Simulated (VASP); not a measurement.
TiMoSe3: single point with PBE

Crystal: TiMoSe3.

```
Ti Mo Se
1.0
     4.93415    0.00000    0.00000
     0.00000    4.93415    0.00000
     0.00000    0.00000    4.93415
Ti Mo Se
1 1 3
Direct
  0.00000 0.00000 0.00000
  0.50000 0.50000 0.50000
  0.50000 0.50000 0.00000
  0.00000 0.50000 0.50000
  0.50000 0.00000 0.50000
```

The cell was generated, and may not be a known phase.

```json
{
 "Program": "VASP 6.6.1",
 "Task": "single point",
 "Functional": "PBE",
 "Potentials or basis": "VASP PAW PBE potentials, release 64 (Ti_sv, Mo_sv, Se)",
 "Cutoff": "500 eV",
 "k mesh": "3 × 3 × 3",
 "Occupations": "gaussian, width 0.15 eV",
 "Spin": "collinear spin",
 "Starting moments": "[1.0, 1.0, 0.0, 0.0, 0.0] μB"
}
```

```
Pressure                                              : -0.1 GPa
Net moment                                            : 1.28 μB per cell
Site moments                                          : Ti -0.01; Mo +1.06; Se -0.01 μB
Valence electrons inside the program's atomic spheres : Ti 9.93; Mo 12.40; Se 3.87
```

Levels at points of the mesh, in eV from the Fermi level:
Spin up:
| k point | band 21 | band 22 | band 23 | band 24 | band 25 | band 26 |
| --- | --- | --- | --- | --- | --- | --- |
| (0.00, 0.00, 0.00) | -0.78 | -0.78 | -0.78 | -0.16 | -0.16 | -0.02 |
Spin down:
```csv
k point,band 19,band 20,band 21,band 22,band 23,band 24,band 25,band 26
"(0.00, 0.00, 0.00)",-1.23,-1.23,-0.76,-0.76,-0.76,-0.42,-0.42,0.14
```

It took 73 s on 1 thread of Intel(R) Xeon(R) Processor (Emerald Rapids), on a shared host, peak memory 0.24 GiB.

Caveat: the k points lie up to 0.42 Å⁻¹ apart.
